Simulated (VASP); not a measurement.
# Be (P6_3/mmc) in VASP: further runs

Be is run at these levels: BLYP; tasks: single point, relaxation of cell and atoms.

Program: VASP 6.6.1. These are calculated values, not measurements. Logs are shortened: lines on timing, memory, paths and dates and some standing lists are left out, and cuts for length are marked.

### Step 1. The cell of the first run

The structure is hexagonal, space group P6_3/mmc (No. 194). Conventional cell: a = 2.177 Å, b = 2.177 Å, c = 3.400 Å, α = 90.00°, β = 90.00°, γ = 120.00°. Be (site symmetry -6m2) has 12 Be at 2.11 to 2.18 Å within 2.8 Å.

### Step 2. Single point, BLYP (6.98 Å³/atom)

Input file INCAR:

```
SYSTEM = Be
AGGAC = 1.0
AGGAX = 1.0
ALDAC = 0.0
ALDAX = 1.0
ALGO = Normal
EDIFF = 1E-6
ENCUT = 520
GGA = B5
ISIF = 2
ISMEAR = -1
LASPH = .TRUE.
LCHARG = .TRUE.
LELF = .TRUE.
LREAL = .FALSE.
LVHAR = .TRUE.
LWAVE = .FALSE.
NBANDS = 9
NELM = 60
PREC = Accurate
SIGMA = 0.1
```

Input file KPOINTS:

```
k-points
0
G
  26 26 15
  0 0 0
```

Input file POSCAR:

```
Be
1.0
    2.1773036181      0.0000000000      0.0000000000
   -1.0886518091      1.8856002450      0.0000000000
    0.0000000000      0.0000000000      3.3996407324
Be
2
Direct
    0.3333333333      0.6666666667      0.2500000000
    0.6666666667      0.3333333333      0.7500000000
```

Potentials or basis: VASP PAW PBE potentials, release 64 (Be).

Started as:

```bash
$ cat potpaw_PBE.64/Be/POTCAR > POTCAR
$ mpirun -np 1 vasp_std > vasp.out
```

OUTCAR:

```text
SYSTEM = Be
   EDIFF = 1E-6
   ENCUT = 520
   GGA = B5
   ISIF = 2
   ISMEAR = -1
   LASPH = .TRUE.
   LREAL = .FALSE.
   NELM = 60
   PREC = Accurate

 ion  position               nearest neighbor table
   1  0.333  0.667  0.250-   2 2.11   2 2.11   2 2.11   2 2.11   2 2.11   2 2.11
   2  0.667  0.333  0.750-   1 2.11   1 2.11   1 2.11   1 2.11   1 2.11   1 2.11

  LATTYP: Found a hexagonal cell.
 ALAT       =     2.1773036181
 C/A-ratio  =     1.5613994778

  Lattice vectors:

 A1 = (   2.1773036181,   0.0000000000,   0.0000000000)
 A2 = (  -1.0886518091,   1.8856002450,   0.0000000000)
 A3 = (   0.0000000000,   0.0000000000,   3.3996407324)

Analysis of symmetry for initial positions (statically):
=====================================================================
 Subroutine PRICEL returns:
 Original cell was already a primitive cell.

 Routine SETGRP: Setting up the symmetry group for a
 hexagonal supercell.

 Subroutine GETGRP returns: Found 24 space group operations
 (whereof 12 operations were pure point group operations)
 out of a pool of 24 trial point group operations.

The static configuration has the point symmetry D_3d.
 The point group associated with its full space group is D_6h.

Analysis of symmetry for dynamics (positions and initial velocities):
=====================================================================
 Subroutine PRICEL returns:
 Original cell was already a primitive cell.

 Routine SETGRP: Setting up the symmetry group for a
 hexagonal supercell.

 Subroutine GETGRP returns: Found 24 space group operations
 (whereof 12 operations were pure point group operations)
 out of a pool of 24 trial point group operations.

The dynamic configuration has the point symmetry D_3d.
 The point group associated with its full space group is D_6h.

 Subroutine INISYM returns: Found 24 space group operations
 (whereof 12 operations are pure point group operations),
 and found     1 'primitive' translations

----------------------------------------------------------------------------------------

                                     Primitive cell

  volume of cell :      13.9573

  direct lattice vectors                    reciprocal lattice vectors
     2.177303618  0.000000000  0.000000000     0.459283672  0.265167551  0.000000000
    -1.088651809  1.885600245  0.000000000     0.000000000  0.530335103  0.000000000
     0.000000000  0.000000000  3.399640732     0.000000000  0.000000000  0.294148729

  length of vectors
     2.177303618  2.177303618  3.399640732     0.530335103  0.530335103  0.294148729

  position of ions in fractional coordinates (direct lattice)
     0.333333333  0.666666667  0.250000000
     0.666666667  0.333333333  0.750000000

  ion indices of the primitive-cell ions
   primitive index   ion index
                 1           1
                 2           2

----------------------------------------------------------------------------------------

 KPOINTS: k-points

Automatic generation of k-mesh.
 Grid dimensions read from file:
 generate k-points for:   26   26   15

 Generating k-lattice:

  Cartesian coordinates                     Fractional coordinates (reciprocal lattice)
     0.017664757  0.010198752  0.000000000     0.038461538  0.000000000  0.000000000
     0.000000000  0.020397504  0.000000000     0.000000000  0.038461538  0.000000000
     0.000000000  0.000000000  0.019609915     0.000000000  0.000000000  0.066666667

  Length of vectors
     0.020397504  0.020397504  0.019609915

  Shift w.r.t. Gamma in fractional coordinates (k-lattice)
     0.000000000  0.000000000  0.000000000

 Subroutine IBZKPT returns following result:
 ===========================================

 Found    560 irreducible k-points:

 Following reciprocal coordinates:
            Coordinates               Weight
  0.000000  0.000000  0.000000      1.000000
  0.038462  0.000000  0.000000      6.000000
  0.076923  0.000000  0.000000      6.000000
  0.115385  0.000000  0.000000      6.000000
  0.153846 -0.000000  0.000000      6.000000
  0.192308 -0.000000  0.000000      6.000000
[... 16 lines left out ...]
  0.346154  0.038462  0.000000     12.000000
  0.384615  0.038462  0.000000     12.000000
 [... further k-points ...]
   k-points           NKPTS =    560   k-points in BZ     NKDIM =    560   number of bands    NBANDS=      9
   number of dos      NEDOS =    301   number of ions     NIONS =      2
   total plane-waves  NPLWV =   7168
   dimension x,y,z NGX =    16 NGY =   16 NGZ =   28
   dimension x,y,z NGXF=    32 NGYF=   32 NGZF=   56
   ions per type =               2
   NGX,Y,Z   is equivalent  to a cutoff of  12.22, 12.22, 13.69 a.u.
   NGXF,Y,Z  is equivalent  to a cutoff of  24.43, 24.43, 27.38 a.u.
 SYSTEM =  Be
   PREC   = accura    normal or accurate (medium, high low for compatibility)
   ISTART =      0    job   : 0-new  1-cont  2-samecut
   ICHARG =      2    charge: 1-file 2-atom 10-const
   ISPIN  =      1    spin polarized calculation?
   LNONCOLLINEAR =      F non collinear calculations
   LSORBIT =      F    spin-orbit coupling
   LASPH  =      T    aspherical Exc in radial PAW
   ENCUT  =  520.0 eV  38.22 Ry    6.18 a.u.   4.05  4.05  6.32*2*pi/ulx,y,z
   NELM   =     60;   NELMIN=  2; NELMDL= -5     # of ELM steps
   EDIFF  = 0.1E-05   stopping-criterion for ELM
   LREAL  =      F    real-space projection
   EDIFFG = 0.1E-04   stopping-criterion for IOM
   NSW    =      0    number of steps for IOM
   IBRION =     -1    ionic relax: 0-MD 1-quasi-New 2-CG
   NFREE  =      0    steps in history (QN), initial steepest desc. (CG)
   ISIF   =      2    stress and relaxation
   ISYM   =      2    0-nonsym 1-usesym 2-fastsym
   POTIM  = 0.5000    time-step for ionic-motion
   TEBEG  =    0.0;   TEEND  =   0.0 temperature during run
   PSTRESS=    0.0 pullay stress
   NELECT =       4.0000    total number of electrons
   NUPDOWN=      -1.0000    fix difference up-down
   EMIN   =  10.00;   EMAX   =-10.00  energy-range for DOS
   EFERMI =   0.00;   METHOD = LEGACY
   ISMEAR =    -1;   SIGMA  =   0.10  broadening in eV -4-tet -1-fermi 0-gaus
   EFERMI_NEDOS =   21; number of points for ismear=-14 and -15
   IALGO  =     38    algorithm
   IMIX   =      4    mixing-type and parameters
     AMIX     =   0.40;   BMIX     =  1.00
     AMIX_MAG =   1.60;   BMIX_MAG =  1.00
  volume/ion in A,a.u.               =       6.98        47.09
  Fermi-wavevector in a.u.,A,eV,Ry     =   1.079347  2.039669 15.850640  1.164989
  Thomas-Fermi vector in A             =   2.215309
   LORBIT       =      0    0 simple, 1 ext, 2 COOP (PROOUT), +10 PAW based schemes
   GGA     = B5    functional components
   LHFCALC =     F    Hartree Fock is set to
   AEXX    =    0.0000 exact exchange contribution
   IVDW    =     0    specifies the selected vdW correction
   LEPSILON=     F    determine dielectric tensor
   LRPA    =     F    only Hartree local field effects (RPA)
 non-spin polarized calculation
  energy-cutoff  :      520.00
  volume of cell :       13.96
 maximum number of plane-waves:       386
   NGX =  9   NGY =  9   NGZ = 13

 number of electron       4.0000000 magnetization

 Free energy of the ion-electron system (eV)
  ---------------------------------------------------
  ext. energy  EPLUGINS =         0.00000000
  ---------------------------------------------------
  free energy    TOTEN  =        -6.11792787 eV

  energy without entropy =       -6.11514013  energy(sigma->0) =       -6.11653400

 E-fermi :   8.5474     XC(G=0): -10.4832

 val. band max:        8.5297736662   @ k =   0.3462   0.0000   0.0000
 cond. band min:       8.6196546898   @ k =   0.3077   0.1154   0.0000
 fundamental gap:      0.0898810236
 Fermi energy:         8.5473902776

 k-point     1 :       0.0000    0.0000    0.0000
  band No.  band energies     occupation
      1      -3.4260      2.00000
      2       3.7246      2.00000
      3      10.3083      0.00000
      4      25.7248      0.00000
      5      25.7248      0.00000
      6      28.9449      0.00000
      7      28.9449      0.00000
      8      31.5004      0.00000
      9      37.8974      0.00000

 k-point     2 :       0.0385    0.0000    0.0000
  band No.  band energies     occupation
      1      -3.3822      2.00000
      2       3.7848      2.00000
      3      10.3141      0.00000
      4      25.3492      0.00000
      5      25.4142      0.00000
      6      28.9622      0.00000
      7      29.1287      0.00000
      8      31.4049      0.00000
      9      36.9014      0.00000

 k-point     3 :       0.0769    0.0000    0.0000
  band No.  band energies     occupation
      1      -3.2506      2.00000
      2       3.9654      2.00000
      3      10.3303      0.00000
      4      24.3387      0.00000
      5      24.6895      0.00000
      6      28.9941      0.00000
      7      29.4530      0.00000
      8      31.0971      0.00000
      9      35.3954      0.00000

 k-point     4 :       0.1154    0.0000    0.0000
  band No.  band energies     occupation
      1      -3.0310      2.00000
      2       4.2662      2.00000
      3      10.3513      0.00000
      4      22.9317      0.00000
      5      23.8162      0.00000
      6      28.9994      0.00000
      7      29.6282      0.00000
      8      30.5163      0.00000
      9      33.7443      0.00000
[... 205 lines left out ...]
 k-point    22 :       0.3077    0.0385    0.0000
  band No.  band energies     occupation
      1      -0.2172      2.00000
      2       8.0661      1.98389
      3       9.1886      0.00328
      4      15.8468      0.00000
      5      19.4219      0.00000
      6      22.0712      0.00000
      7      23.9980      0.00000
      8      27.7937      0.00000
      9      30.5028      0.00000

 k-point    23 :       0.3462    0.0385    0.0000
  band No.  band energies     occupation
      1       0.5629      2.00000
      2       8.3055      1.83646
      3       9.1053      0.00753
      4      15.6196      0.00000
      5      18.8999      0.00000
      6      20.2469      0.00000
      7      22.7951      0.00000
      8      27.4668      0.00000
      9      30.5483      0.00000

 k-point    24 :       0.3846    0.0385    0.0000
  band No.  band energies     occupation
      1       1.4083      2.00000
      2       7.2713      1.99999
      3      10.2253      0.00000
      4      15.7112      0.00000
      5      18.4309      0.00000
      6      18.5163      0.00000
      7      21.7935      0.00000
      8      27.2107      0.00000
      9      30.5989      0.00000

 [... further k-points ...]
[... 5 lines left out ...]
  --------------------------------------------------------------------------------------
  -------------------------------------------------------------------------------------
  Total        1.5509466      1.5509466      1.9201399     -0.0000000      0.0000000      0.0000000
  in kB      178.0351595    178.0351595    220.4153368     -0.0000000      0.0000000      0.0000000
  external PRESSURE =     192.1618853 kB  Pullay stress =       0.0000000 kB

 VOLUME and BASIS-vectors are now :
 -----------------------------------------------------------------------------
  energy-cutoff  :      520.00
  volume of cell :       13.96
      direct lattice vectors                 reciprocal lattice vectors
     2.177303618  0.000000000  0.000000000     0.459283672  0.265167551  0.000000000
    -1.088651809  1.885600245  0.000000000     0.000000000  0.530335103  0.000000000
     0.000000000  0.000000000  3.399640732     0.000000000  0.000000000  0.294148729

 POSITION                                       TOTAL-FORCE (eV/Angst)
 -----------------------------------------------------------------------------------
     -0.00000      1.25707      0.84991        -0.000000     -0.000000      0.000000
      1.08865      0.62853      2.54973         0.000000      0.000000      0.000000
 -----------------------------------------------------------------------------------
    total drift:                                0.000000     -0.000000      0.000000

  FREE ENERGIE OF THE ION-ELECTRON SYSTEM (eV)
  ---------------------------------------------------
  free  energy   TOTEN  =        -6.1179278694 eV

  energy  without entropy=       -6.1151401331  energy(sigma->0) =       -6.11653400
```

Run time: 25 s. Hardware: 1 thread of Intel Xeon 8481C, shared host; peak memory 0.17 GiB.

What came out:

| Item | Value |
| --- | --- |
| Free energy | -6.1179 eV |
| Pressure | 19.2 GPa |
| Band gap on the k mesh | zero (bands 2 and 3 overlap by 1.85 eV) |

Caveat: the cell stands under pressure; the PAW data sets were made with another functional, which shifts forces and pressure a little.

### Step 3. Single point, BLYP (7.30 Å³/atom)

This run uses another cell than the first one, of 7.30 Å³/atom.

Input file INCAR:

```
PREC = Accurate
ENCUT = 520
EDIFF = 1E-6
ISMEAR = -1
SIGMA = 0.1
LREAL = F
LASPH = T
NELM = 60
ALGO = Normal
ISIF = 2
LWAVE = F
LCHARG = F
GGA = B5
ALDAX = 1.0
AGGAX = 1.0
AGGAC = 1.0
ALDAC = 0.0
NBANDS = 9
```

Input file KPOINTS:

```
Automatic mesh
0
Gamma
  26 26 15
```

Input file POSCAR:

```
Be
1.0
    2.2098054788      0.0000000000      0.0000000000
   -1.1049027394      1.9137476821      0.0000000000
    0.0000000000      0.0000000000      3.4503891207
Be
2
Direct
    0.3333333333      0.6666666667      0.2500000000
    0.6666666667      0.3333333333      0.7500000000
```

Potentials or basis: VASP PAW PBE potentials, release 64 (Be).

Started as:

```bash
$ cat potpaw_PBE.64/Be/POTCAR > POTCAR
$ mpirun -np 1 vasp_std > vasp.out
```

It took 24 s on 1 thread of Intel Xeon 8481C, shared host; peak memory 0.17 GiB.

The run converged. Its results:

```yaml
Free_energy: -6.1787 eV
Pressure: 11.7 GPa
Band_gap_on_the_k_mesh: zero (bands 2 and 3 overlap by 1.79 eV)
```

Stress tensor (GPa, compression positive):
```
10.67  0.00  0.00
 0.00 10.67  0.00
 0.00  0.00 13.65
```

Levels at points of the mesh, in eV from the Fermi level:
| k point | band 1 | band 2 | band 3 | band 4 | band 5 |
| --- | --- | --- | --- | --- | --- |
| (0.00, 0.00, 0.00) | -11.74 | -4.67 | 1.58 | 16.57 | 16.57 |
| (0.50, 0.00, 0.00) | -5.29 | -3.30 | 3.74 | 6.86 | 7.44 |

Caveat: the cell stands under pressure; the PAW data sets were made with another functional, which shifts forces and pressure a little.

### Step 4. Relaxation of cell and atoms, BLYP

This run uses another cell than the first one, of 8.11 Å³/atom.

Input file INCAR:

```
PREC = Accurate
ENCUT = 600
EDIFF = 1E-7
ISMEAR = -1
SIGMA = 0.1
LREAL = False
LASPH = True
NELM = 60
ALGO = Normal
ISIF = 3
LWAVE = False
LCHARG = False
GGA = B5
ALDAX = 1.0
AGGAX = 1.0
AGGAC = 1.0
ALDAC = 0.0
IBRION = 2
NSW = 80
EDIFFG = -0.01
```

Input file KPOINTS:

```
regular mesh
0
Gamma
  16 16 9
```

Input file POSCAR:

```
Be
1.0
    2.2865984029      0.0000000000      0.0000000000
   -1.1432992015      1.9802523052      0.0000000000
    0.0000000000      0.0000000000      3.5833000000
Be
2
Direct
    0.3333333333      0.6666666667      0.2500000000
    0.6666666667      0.3333333333      0.7500000000
```

Started as:

```bash
$ cat potpaw_PBE.64/Be/POTCAR > POTCAR
$ mpirun -np 1 vasp_std > vasp.out
```

Run time: 27 s. Hardware: 1 thread of Intel Xeon 8481C, shared host; peak memory 0.13 GiB.

It converged, with:

| Property | Result |
| --- | --- |
| Free energy | -6.2254 eV |
| Relaxed volume | 7.94 Å³/atom |
| Relaxed cell | a = 2.274 Å, b = 2.274 Å, c = 3.546 Å, α = 90.00°, β = 90.00°, γ = 120.00° |
| Space group after relaxing (to 0.1 Å) | P6_3/mmc (No. 194) |
| Energy gained by relaxing | 1.6 meV/atom |
| Ionic steps | 3 |
| Pressure after relaxing | 0.0 GPa |
| Band gap on the k mesh | zero (bands 2 and 3 overlap by 1.64 eV) |

Stress tensor (GPa, compression positive):
```
-0.11  0.00  0.00
 0.00 -0.11  0.00
 0.00  0.00  0.10
```

Step by step:
```csv
step,energy change (eV),largest force (eV/Å),pressure (GPa),volume (Å³)
1,0.0000,0.0000,-2.61,16.23
2,-0.0031,0.0000,-0.34,15.92
3,-0.0032,0.0000,-0.04,15.88
```

Final structure:
```
Be
1.0
     2.27372    0.00000    0.00000
    -1.13686    1.96910    0.00000
     0.00000    0.00000    3.54640
Be
2
Direct
  0.33333 0.66667 0.25000
  0.66667 0.33333 0.75000
```

Levels at points of the mesh, in eV from the Fermi level:
| k point | band 1 | band 2 | band 3 | band 4 | band 5 |
| --- | --- | --- | --- | --- | --- |
| (0.00, 0.00, 0.00) | -11.19 | -4.27 | 1.37 | 15.54 | 15.54 |
| (0.50, 0.00, 0.00) | -4.89 | -3.14 | 3.61 | 6.63 | 6.93 |

Caveat: the PAW data sets were made with another functional, which shifts forces and pressure a little.

[end of part 1 of 2]

The gap in the log of VASP goes by the Fermi energy; the results here count the filled bands.